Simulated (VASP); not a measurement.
Here is a VASP 6.6.1 calculation.

The input POSCAR:

```
BAs
1.0
    3.3657076161      0.0000000000      0.0000000000
   -1.6828538081      2.9147882972      0.0000000000
    0.0000000000      0.0000000000     24.6000000000
B As
1 1
Direct
    0.3333333333      0.6666666667      0.3333308582
    0.6666666667      0.3333333333      0.3333358084
```

The input INCAR.step1:

```
ALGO = Normal ; DIPOL = 0.5 0.5 0.333
EDIFF = 1E-5 ; ENCUT = 420
GGA = PE ; GGA_COMPAT = False
IDIPOL = 3 ; ISIF = 2
ISMEAR = -1 ; LASPH = True
LCHARG = False ; LDIPOL = True
LORBIT = 11 ; LORBMOM = True
LREAL = False ; LSORBIT = True
LWAVE = True ; MAGMOM = 0 0 0 0 0 0
NBANDS = 20 ; NELM = 200
NELMDL = -8 ; PREC = Accurate
SIGMA = 0.02
```

Contents of INCAR.step2:

```
ALGO = Normal ; DIPOL = 0.5 0.5 0.333
EDIFF = 1E-6 ; ENCUT = 420
GGA = PE ; GGA_COMPAT = False
HFSCREEN = 0.2079 ; IDIPOL = 3
ISIF = 2 ; ISMEAR = -1
ISTART = 1 ; LASPH = True
LCHARG = False ; LDIPOL = True
LHFCALC = True ; LORBIT = 11
LORBMOM = True ; LREAL = False
LSORBIT = True ; LWAVE = False
MAGMOM = 0 0 0 0 0 0 ; NBANDS = 20
NELM = 200 ; PREC = Accurate
PRECFOCK = Normal ; SIGMA = 0.02
```

File KPOINTS:

```
k-points
0
Gamma
  6 6 1
```

Potentials or basis: VASP PAW PBE potentials, release 64 (B, As).

Command:

```console
$ cat potpaw_PBE.64/B/POTCAR potpaw_PBE.64/As/POTCAR > POTCAR
$ cp INCAR.step1 INCAR
$ mpirun -np 1 vasp_ncl > vasp.out
$ cp INCAR.step2 INCAR
$ mpirun -np 1 vasp_ncl > vasp.out
```

Question: Estimate the net moment.

Answer: 0.00 μB per cell.

Moments on the atoms (μB; x, y, z):
```
B   0.00 0.00 0.00
As  0.00 0.00 0.00
```

Timing: the HSE06 single point with spin-orbit coupling behind this (2 atoms in its input) took 10 min of wall time on one MPI rank of Intel Xeon 6975P-C (Granite Rapids). The host was shared with other jobs.
